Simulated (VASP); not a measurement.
# Ti (Fm-3m) in VASP: further runs

The runs below take Ti through relaxation of cell and atoms, with r2SCAN.

Everything below comes from runs of VASP 6.6.1. Logs are shortened: lines on timing, memory, paths and dates and some standing lists are left out, and cuts for length are marked.

## 1. The cell of the first run

It takes space group Fm-3m (No. 225, cubic). The conventional cell has a = 3.855 Å, b = 3.855 Å, c = 3.855 Å, α = 90.00°, β = 90.00°, γ = 90.00°. Ti (site symmetry m-3m) has 12 Ti at 2.73 Å within 3.6 Å.

This isn't the form of Ti at room conditions, which is hcp.

## 2. Relaxation of cell and atoms, r2SCAN, target pressure 30 GPa, at which the enthalpy is minimised

Input file POSCAR:

```
Ti
1.0
    0.0000000000      1.9274257623      1.9274257623
    1.9274257623      0.0000000000      1.9274257623
    1.9274257623      1.9274257623      0.0000000000
Ti
1
Direct
    0.0000000000      0.0000000000      0.0000000000
```

Input file INCAR.step1:

```
SYSTEM = Ti
PREC = Accurate
ENCUT = 600
ISMEAR = 0
SIGMA = 0.1
LREAL = .FALSE.
LASPH = .TRUE.
NELM = 60
GGA = PE
ALGO = Normal
EDIFF = 1E-4
LWAVE = .TRUE.
LCHARG = .FALSE.
```

Input file INCAR.step2:

```
SYSTEM = Ti
PREC = Accurate
ENCUT = 600
EDIFF = 1E-7
ISMEAR = 0
SIGMA = 0.1
LREAL = .FALSE.
LASPH = .TRUE.
NELM = 60
ALGO = Normal
ISIF = 3
LWAVE = .FALSE.
LCHARG = .FALSE.
METAGGA = R2SCAN
LMIXTAU = .TRUE.
IBRION = 2
NSW = 70
EDIFFG = -0.008
PSTRESS = 300.0
ISTART = 1
```

Input file KPOINTS:

```
Automatic mesh
0
G
  18 18 18
  0 0 0
```

Potentials or basis: VASP PAW PBE potentials, release 64 (Ti_sv).

On the command line:

```console
$ cat potpaw_PBE.64/Ti_sv/POTCAR > POTCAR
$ cp INCAR.step1 INCAR
$ mpirun -np 1 vasp_std > vasp.out
$ cp INCAR.step2 INCAR
$ mpirun -np 1 vasp_std > vasp.out
```

OUTCAR:

```text
SYSTEM = Ti
   PREC = Accurate
   ENCUT = 600
   EDIFF = 1E-7
   ISMEAR = 0
   LREAL = .FALSE.
   LASPH = .TRUE.
   NELM = 60
   ISIF = 3
   METAGGA = R2SCAN
   IBRION = 2
   NSW = 70
   EDIFFG = -0.008
   PSTRESS = 300.0
   ISTART = 1

 ion  position               nearest neighbor table
   1  0.000  0.000  0.000-

  LATTYP: Found a face centered cubic cell.
 ALAT       =     3.8548515246

  Lattice vectors:

 A1 = (   0.0000000000,   1.9274257623,   1.9274257623)
 A2 = (   1.9274257623,   0.0000000000,   1.9274257623)
 A3 = (   1.9274257623,   1.9274257623,   0.0000000000)

Analysis of symmetry for initial positions (statically):
=====================================================================
 Subroutine PRICEL returns:
 Original cell was already a primitive cell.

 Routine SETGRP: Setting up the symmetry group for a
 face centered cubic supercell.

 Subroutine GETGRP returns: Found 48 space group operations
 (whereof 48 operations were pure point group operations)
 out of a pool of 48 trial point group operations.

The static configuration has the point symmetry O_h .

Analysis of symmetry for dynamics (positions and initial velocities):
=====================================================================
 Subroutine PRICEL returns:
 Original cell was already a primitive cell.

 Routine SETGRP: Setting up the symmetry group for a
 face centered cubic supercell.

 Subroutine GETGRP returns: Found 48 space group operations
 (whereof 48 operations were pure point group operations)
 out of a pool of 48 trial point group operations.

The dynamic configuration has the point symmetry O_h .

 Subroutine INISYM returns: Found 48 space group operations
 (whereof 48 operations are pure point group operations),
 and found     1 'primitive' translations

----------------------------------------------------------------------------------------

                                     Primitive cell

  volume of cell :      14.3207

  direct lattice vectors                    reciprocal lattice vectors
     0.000000000  1.927425762  1.927425762    -0.259413364  0.259413364  0.259413364
     1.927425762  0.000000000  1.927425762     0.259413364 -0.259413364  0.259413364
     1.927425762  1.927425762  0.000000000     0.259413364  0.259413364 -0.259413364

  length of vectors
[... 94 lines left out ...]
   EFERMI =   0.00;   METHOD = LEGACY
   ISMEAR =     0;   SIGMA  =   0.10  broadening in eV -4-tet -1-fermi 0-gaus
   EFERMI_NEDOS =   21; number of points for ismear=-14 and -15
   IALGO  =     38    algorithm
   IMIX   =      4    mixing-type and parameters
     AMIX     =   0.40;   BMIX     =  1.00
     AMIX_MAG =   1.60;   BMIX_MAG =  1.00
  volume/ion in A,a.u.               =      14.32        96.64
  Fermi-wavevector in a.u.,A,eV,Ry     =   1.543409  2.916619 32.410576  2.382110
  Thomas-Fermi vector in A             =   2.649076
   LORBIT       =      0    0 simple, 1 ext, 2 COOP (PROOUT), +10 PAW based schemes
   METAGGA = R2SCAN    functional components
   LHFCALC =     F    Hartree Fock is set to
   AEXX    =    0.0000 exact exchange contribution
   IVDW    =     0    specifies the selected vdW correction
   LEPSILON=     F    determine dielectric tensor
   LRPA    =     F    only Hartree local field effects (RPA)
 conjugate gradient relaxation of ions
 non-spin polarized calculation
 Gauss-broadening in eV      SIGMA  =   0.10
  energy-cutoff  :      600.00
  volume of cell :       14.32
 maximum number of plane-waves:       531
 NGX is ok and might be reduce to    24

--------------------------------------- Ionic step        1  -------------------------------------------

 number of electron      12.0000000 magnetization

 Free energy of the ion-electron system (eV)
  ---------------------------------------------------
  ext. energy  EPLUGINS =         0.00000000
  ---------------------------------------------------
  free energy    TOTEN  =       -12.62998585 eV

  energy without entropy =      -12.62377766  energy(sigma->0) =      -12.62688176

------------------------ aborting loop because EDIFF is reached ----------------------------------------

  FORCE on cell =-STRESS in cart. coord.  units (eV):
  Direction    XX          YY          ZZ          XY          YZ          ZX
  --------------------------------------------------------------------------------------
  -------------------------------------------------------------------------------------
  Total        2.6538989      2.6538989      2.6538989     -0.0000000      0.0000000      0.0000000
  in kB      296.9148918    296.9148918    296.9148918     -0.0000000      0.0000000      0.0000000
  external PRESSURE =      -3.0851082 kB  Pullay stress =     300.0000000 kB
[... 61 lines left out ...]
--------------------------------------- Ionic step        3  -------------------------------------------

 number of electron      12.0000000 magnetization

 Free energy of the ion-electron system (eV)
  ---------------------------------------------------
  ext. energy  EPLUGINS =         0.00000000
  ---------------------------------------------------
  free energy    TOTEN  =       -12.62585759 eV

  energy without entropy =      -12.61968433  energy(sigma->0) =      -12.62277096

 E-fermi :  10.5082     XC(G=0): -13.4453

 val. band max:       10.5077498320   @ k =   0.1667   0.1667   0.0000
 cond. band min:      10.5130617789   @ k =  -0.2222   0.0556   0.0000
 fundamental gap:      0.0053119469
 Fermi energy:        10.5081546721

 k-point     1 :       0.0000    0.0000    0.0000
  band No.  band energies     occupation
      1     -48.2260      2.00000
      2     -22.7179      2.00000
      3     -22.7179      2.00000
      4     -22.7179      2.00000
      5       3.6816      2.00000
      6      11.6104      0.00000
      7      11.6104      0.00000
      8      11.6105      0.00000
      9      13.9075      0.00000
     10      13.9075      0.00000
[... 287 lines left out ...]
 k-point    24 :      -0.2222    0.0556    0.0000
  band No.  band energies     occupation
      1     -48.0912      2.00000
      2     -23.3464      2.00000
      3     -22.8337      2.00000
      4     -22.7781      2.00000
      5       5.7895      2.00000
      6      10.5131      0.94467
      7      11.9249      0.00000
      8      12.0569      0.00000
      9      13.5779      0.00000
     10      14.2450      0.00000

 [... further k-points ...]

------------------------ aborting loop because EDIFF is reached ----------------------------------------

  FORCE on cell =-STRESS in cart. coord.  units (eV):
  Direction    XX          YY          ZZ          XY          YZ          ZX
  --------------------------------------------------------------------------------------
  -------------------------------------------------------------------------------------
  Total        2.6770678      2.6770678      2.6770678     -0.0000000     -0.0000000      0.0000000
  in kB      299.9711806    299.9711806    299.9711806     -0.0000000     -0.0000000      0.0000000
  external PRESSURE =      -0.0288194 kB  Pullay stress =     300.0000000 kB
[... 20 lines left out ...]
  energy  without entropy=      -12.6196843281  energy(sigma->0) =      -12.62277096

  enthalpy is  TOTEN    =        -9.9485326299 eV   P V=        2.6773249613

 reached required accuracy - stopping structural energy minimisation
```

OUTCAR.step1:

```text
SYSTEM = Ti
   PREC = Accurate
   ENCUT = 600
   ISMEAR = 0
   LREAL = .FALSE.
   LASPH = .TRUE.
   NELM = 60
[... 529 lines left out ...]
 -----------------------------------------------------------------------------------
      0.00000      0.00000      0.00000         0.000000     -0.000000      0.000000
 -----------------------------------------------------------------------------------
    total drift:                               -0.000000      0.000000      0.000000

  FREE ENERGIE OF THE ION-ELECTRON SYSTEM (eV)
  ---------------------------------------------------
  free  energy   TOTEN  =        -7.5504113376 eV

  energy  without entropy=       -7.5442833984  energy(sigma->0) =       -7.54734737
```

OSZICAR.step1:

```text
N       E                     dE             d eps       ncg     rms          rms(c)
DAV:   1     0.821283755208E+02    0.82128E+02   -0.74837E+03  3908   0.166E+03
DAV:   2    -0.393020020847E+01   -0.86059E+02   -0.84474E+02  4030   0.335E+02
DAV:   3    -0.808362998223E+01   -0.41534E+01   -0.41005E+01  4994   0.757E+01
DAV:   4    -0.822446231449E+01   -0.14083E+00   -0.14054E+00  4566   0.115E+01
DAV:   5    -0.822844862657E+01   -0.39863E-02   -0.39860E-02  4724   0.164E+00    0.104E+01
DAV:   6    -0.752981608301E+01    0.69863E+00   -0.23071E+00  3978   0.224E+01    0.330E+00
DAV:   7    -0.753042832435E+01   -0.61224E-03   -0.16789E-01  4246   0.524E+00    0.154E+00
DAV:   8    -0.755006174431E+01   -0.19633E-01   -0.59359E-02  4206   0.309E+00    0.131E-01
DAV:   9    -0.755029266039E+01   -0.23092E-03   -0.54340E-03  4276   0.864E-01    0.107E-01
DAV:  10    -0.755044159648E+01   -0.14894E-03   -0.59075E-04  4020   0.241E-01    0.308E-02
DAV:  11    -0.755041133760E+01    0.30259E-04   -0.36601E-05  1970   0.834E-02
   1 F= -.75504113E+01 E0= -.75473474E+01  d E =-.612794E-02
```

Wall time 4.5 min (1 thread of Intel Xeon 6975P-C (Granite Rapids), shared host); peak memory 0.18 GiB.

Results:

```
Free energy                                                : -12.6259 eV
Relaxed volume                                             : 14.30 Å³/atom
Relaxed cell                                               : a = 2.724 Å, b = 2.724 Å, c = 2.724 Å, α = 60.00°, β = 60.00°, γ = 60.00°
Space group after relaxing (to 0.1 Å)                      : Fm-3m (No. 225)
Energy change on relaxing (the run minimises the enthalpy) : +4.1 meV/atom
Ionic steps                                                : 3
Pressure after relaxing                                    : 30.0 GPa
Band gap on the k mesh                                     : zero (bands 6 and 7 overlap by 1.70 eV)
```

Step by step:
| step | energy change (eV) | largest force (eV/Å) | pressure (GPa) | volume (Å³) |
| --- | --- | --- | --- | --- |
| 1 | 0.0000 | 0.0000 | 29.69 | 14.32 |
| 2 | 0.0107 | 0.0000 | 30.48 | 14.26 |
| 3 | 0.0041 | 0.0000 | 30.00 | 14.30 |

Final structure:
```
CELL_PARAMETERS angstrom
0.00000 1.92643 1.92643
1.92643 0.00000 1.92643
1.92643 1.92643 0.00000
ATOMIC_POSITIONS crystal
Ti 0.00000 0.00000 0.00000
```

Caveat: the cell is relaxed towards a set pressure, so the run minimises the enthalpy, not the energy; the PAW data sets were made with another functional, which shifts forces and pressure a little.

## 3. Relaxation of cell and atoms, r2SCAN, target pressure 15 GPa, at which the enthalpy is minimised

This run uses another cell than the first one, of 15.50 Å³/atom.

Input file POSCAR:

```
Ti
1.0
    0.0000000000      1.9787709092      1.9787709092
    1.9787709092      0.0000000000      1.9787709092
    1.9787709092      1.9787709092      0.0000000000
Ti
1
Direct
    0.0000000000      0.0000000000      0.0000000000
```

Input file INCAR.step1:

```
PREC = Accurate
ENCUT = 600
ISMEAR = 0
SIGMA = 0.1
LREAL = F
LASPH = T
NELM = 100
GGA = PE
ALGO = Normal
EDIFF = 1E-4
LWAVE = T
LCHARG = F
```

Input file INCAR.step2:

```
PREC = Accurate
ENCUT = 600
EDIFF = 1E-7
ISMEAR = 0
SIGMA = 0.1
LREAL = F
LASPH = T
NELM = 100
ALGO = Normal
ISIF = 3
LWAVE = F
LCHARG = F
METAGGA = R2SCAN
LMIXTAU = T
IBRION = 2
NSW = 70
EDIFFG = -0.008
PSTRESS = 150.0
ISTART = 1
```

Input file KPOINTS:

```
regular mesh
0
Gamma
  18 18 18
```

Potentials or basis: VASP PAW PBE potentials, release 64 (Ti_sv).

On the command line:

```console
$ cat potpaw_PBE.64/Ti_sv/POTCAR > POTCAR
$ cp INCAR.step1 INCAR
$ mpirun -np 1 vasp_std > vasp.out
$ cp INCAR.step2 INCAR
$ mpirun -np 1 vasp_std > vasp.out
```

It took 4.9 min on 1 thread of Intel Xeon 6975P-C (Granite Rapids), shared host; peak memory 0.18 GiB.

The run converged. Its results:

| Property | Result |
| --- | --- |
| Free energy | -12.8023 eV |
| Relaxed volume | 15.57 Å³/atom |
| Relaxed cell | a = 2.803 Å, b = 2.803 Å, c = 2.803 Å, α = 60.00°, β = 60.00°, γ = 60.00° |
| Space group after relaxing (to 0.1 Å) | Fm-3m (No. 225) |
| Energy change on relaxing (the run minimises the enthalpy) | -7.6 meV/atom |
| Ionic steps | 3 |
| Pressure after relaxing | 15.0 GPa |
| Band gap on the k mesh | zero (bands 6 and 7 overlap by 1.56 eV) |

The path:
| step | energy change (eV) | largest force (eV/Å) | pressure (GPa) | volume (Å³) |
| --- | --- | --- | --- | --- |
| 1 | 0.0000 | 0.0000 | 15.80 | 15.50 |
| 2 | -0.0161 | 0.0000 | 14.07 | 15.67 |
| 3 | -0.0076 | 0.0000 | 15.00 | 15.57 |

Final structure:
```
Ti
1.0
     0.00000    1.98211    1.98211
     1.98211    0.00000    1.98211
     1.98211    1.98211    0.00000
Ti
1
Direct
  0.00000 0.00000 0.00000
```

Levels at points of the mesh, in eV from the Fermi level:
| k point | band 4 | band 5 | band 6 | band 7 | band 8 | band 9 |
| --- | --- | --- | --- | --- | --- | --- |
| (0.00, 0.00, 0.00) | -33.51 | -6.70 | 1.07 | 1.07 | 1.07 | 3.14 |
| (0.50, 0.00, 0.00) | -33.63 | -2.97 | 0.77 | 0.96 | 0.96 | 4.35 |
| (0.50, 0.50, 0.00) | -33.84 | -3.09 | -2.12 | 3.39 | 4.40 | 4.64 |

Caveat: the cell is relaxed towards a set pressure, so the run minimises the enthalpy, not the energy; the PAW data sets were made with another functional, which shifts forces and pressure a little.

## 4. Relaxation of cell and atoms, r2SCAN, target pressure 8 GPa, at which the enthalpy is minimised

This run uses another cell than the first one, of 16.26 Å³/atom.

Input file POSCAR:

```
Ti
1.0
    0.0000000000      2.0109549601      2.0109549601
    2.0109549601      0.0000000000      2.0109549601
    2.0109549601      2.0109549601      0.0000000000
Ti
1
Direct
    0.0000000000      0.0000000000      0.0000000000
```

Input file INCAR.step1:

```
PREC = Accurate ; ENCUT = 600
ISMEAR = 0 ; SIGMA = 0.1
LREAL = F ; LASPH = T
NELM = 100 ; GGA = PE
ALGO = Normal ; EDIFF = 1E-4
LWAVE = T ; LCHARG = F
```

Input file INCAR.step2:

```
PREC = Accurate ; ENCUT = 600
EDIFF = 1E-6 ; ISMEAR = 0
SIGMA = 0.1 ; LREAL = F
LASPH = T ; NELM = 100
ALGO = Normal ; ISIF = 3
LWAVE = F ; LCHARG = F
METAGGA = R2SCAN ; LMIXTAU = T
IBRION = 2 ; NSW = 70
EDIFFG = -0.008 ; PSTRESS = 80.0
ISTART = 1
```

Input file KPOINTS:

```
Automatic mesh
0
Gamma
  18 18 18
```

On the command line:

```console
$ cat potpaw_PBE.64/Ti_sv/POTCAR > POTCAR
$ cp INCAR.step1 INCAR
$ mpirun -np 1 vasp_std > vasp.out
$ cp INCAR.step2 INCAR
$ mpirun -np 1 vasp_std > vasp.out
```

It took 3.9 min on 1 thread of Intel Xeon 6975P-C (Granite Rapids), shared host; peak memory 0.18 GiB.

The run converged. Its results:

```yaml
Free_energy: -12.8570 eV
Relaxed_volume: 16.34 Å³/atom
Relaxed_cell: a = 2.848 Å, b = 2.848 Å, c = 2.848 Å, α = 60.00°, β = 60.00°, γ = 60.00°
Space_group_after_relaxing_to_0.1_Å: Fm-3m (No. 225)
Energy_change_on_relaxing_the_run_minimises_the_enthalpy: -3.9 meV/atom
Ionic_steps: 3
Pressure_after_relaxing: 8.0 GPa
Band_gap_on_the_k_mesh: zero (bands 6 and 7 overlap by 1.50 eV)
```

Step by step:
```
step  energy change (eV)  largest force (eV/Å)  pressure (GPa)  volume (Å³)
   1              0.0000                0.0000            8.64        16.26
   2             -0.0076                0.0000            7.37        16.42
   3             -0.0039                0.0000            8.00        16.34
```

Final structure:
```cif
data_structure
_symmetry_space_group_name_H-M 'P 1'
_symmetry_Int_Tables_number 1
_cell_length_a 2.8483
_cell_length_b 2.8483
_cell_length_c 2.8483
_cell_angle_alpha 60.000
_cell_angle_beta 60.000
_cell_angle_gamma 60.000
_cell_volume 16.34
loop_
_atom_site_label
_atom_site_type_symbol
_atom_site_fract_x
_atom_site_fract_y
_atom_site_fract_z
_atom_site_occupancy
Ti1 Ti 0.00000 0.00000 0.00000 1
```

Levels at points of the mesh, in eV from the Fermi level:
```tsv
k point	band 4	band 5	band 6	band 7	band 8	band 9
(0.00, 0.00, 0.00)	-33.66	-6.60	1.04	1.04	1.04	2.99
(0.50, 0.00, 0.00)	-33.76	-2.85	0.62	0.95	0.95	4.12
(0.50, 0.50, 0.00)	-33.95	-2.89	-1.96	3.11	4.17	4.38
```

Caveat: the cell is relaxed towards a set pressure, so the run minimises the enthalpy, not the energy; the PAW data sets were made with another functional, which shifts forces and pressure a little. Zero-point motion and thermal expansion aren't in these numbers.

## 5. Overview

```csv
cell,gap on the mesh (eV),pressure (GPa)
"relaxed to 30 GPa from a = 2.726 Å, angles 60.0°, 1 atom",none,30.0
"relaxed to 15 GPa from a = 2.798 Å, angles 60.0°, 1 atom",none,15.0
"relaxed to 8 GPa from a = 2.844 Å, angles 60.0°, 1 atom",none,8.0
```

Alike in all rows: task relaxation of cell and atoms; level r2SCAN; potentials or basis VASP PAW PBE potentials, release 64 (Ti_sv); no spin polarisation; k mesh 18 × 18 × 18; cutoff (eV) 600; smearing gaussian 0.1 eV.

Caveats: the cell is relaxed towards a set pressure, so the run minimises the enthalpy, not the energy; the PAW data sets were made with another functional, which shifts forces and pressure a little.

Total energies depend on the potentials used, so only differences within one code and one set of settings carry meaning.
